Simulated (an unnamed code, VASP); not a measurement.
# BP in VASP and in the unnamed code

```
B P
1.0
     0.07207    2.24966    2.24966
     2.24966    0.07207    2.24966
     2.24966    2.24966    0.07207
B P
1 1
Direct
  0.00150 0.00150 0.00150
  0.24850 0.24850 0.24850
```

Change from the starting cell: epitaxial_111 strain -4.0%.

Alike in both runs: task single point; functional PBE; k mesh 10 × 10 × 10; occupations fermi-dirac, width 0.02 eV; no spin polarisation.

|  | VASP | unnamed code |
| --- | --- | --- |
| version | VASP 6.6.1 | unnamed code |
| potentials or method | VASP PAW PBE potentials, release 64 (B, P) | plane waves, PAW |
| plane-wave cutoff (eV) | 520 | 420 |
| valence electrons in the cell | 8 | 8 |

```tsv
	VASP	unnamed code	unnamed code less VASP
gap on the k mesh at the Fermi level (eV)	0.78	0.79	+0.007
pressure (GPa)	15.4	15.7	+0.31
traceless stress, the component that is largest in VASP (GPa)	-6.98	-6.96	+0.018
rms of the force components (eV/Å)	0.019	0.021	+0.0020
```

Atom by atom the forces differ by 0.002 eV/Å (rms over components).

Time and hardware:

|  | VASP | unnamed code |
| --- | --- | --- |
| wall time | not given | 1.6 s |
| run on | 1 core | 2 threads |
| processor | Intel Xeon 8259CL | AMD EPYC 7R13 (Zen 3) |
| launch command | `mpirun -np 1 vasp_std > vasp.out` | `dft run input.yaml --threads 2 --pin off --max-ram 29491MiB --backend cpu --events-out ev --progress --plain --runs-dir out` |

Each time is that of a single run on a host shared with other jobs, which can slow it. A run may also have computed things that aren't shown. The unnamed code was a development build. These times show the scale of the cost.
